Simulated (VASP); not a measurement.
This VASP 6.6.1 run on BN needs a look.

The input INCAR:

```
SYSTEM = BN
  GGA = PE
  LDIPOL = .True.
  IDIPOL = 3
  DIPOL = 0.5 0.5 0.500
  ISMEAR = -5
  SIGMA = 0.03
  LWAVE = .False.
  LCHARG = .True.
  NBANDS = 16
  PREC = Accurate
  LASPH = .True.
  LREAL = .False.
  ALGO = Normal
  EDIFF = 1E-6
  NELM = 78
  GGA_COMPAT = .False.
  ENCUT = 460
  EFERMI = MIDGAP
  NELMDL = -8
```

Contents of KPOINTS:

```
Automatic mesh
0
Gamma
  1 1 1
  0 0 0
```

File POSCAR:

```
BN
1.0
    2.4982400000      0.0000000000      0.0000000000
   -1.2491200000     -2.1635393048      0.0000000000
    0.0000000000      0.0000000000    -16.0000000000
N B
1 1
Direct
    0.0000000000      0.0000000000      0.5000000000
    0.3333333334      0.6666666666      0.5000000000
```

Potentials or basis: VASP PAW PBE potentials, release 64 (N, B).

Launch:

```sh
$ cat potpaw_PBE.64/N/POTCAR potpaw_PBE.64/B/POTCAR > POTCAR
$ mpirun -np 1 vasp_std > vasp.out
```

OUTCAR:

```text
SYSTEM = BN
   GGA = PE
   ISMEAR = -5
   PREC = Accurate
   LASPH = .True.
   LREAL = .False.
   EDIFF = 1E-6
   NELM = 78
   ENCUT = 460
   EFERMI = MIDGAP
   NELMDL = -8

|       ---->  I REFUSE TO CONTINUE WITH THIS SICK JOB ... BYE!!! <----       |
|                                                                             |
 -----------------------------------------------------------------------------
```

On the terminal:

```text
POSCAR found type information on POSCAR N B
 POSCAR found :  2 types and       2 ions
[... 17 lines left out ...]

1
```

Problem. How did it end, and where is the flaw?

Solution. The input was rejected before any iteration. The input holds a flaw that was put in on purpose: tetrahedra on too few k points (ISMEAR = -5; KPAR = left out; k = 1 × 1 × 1).
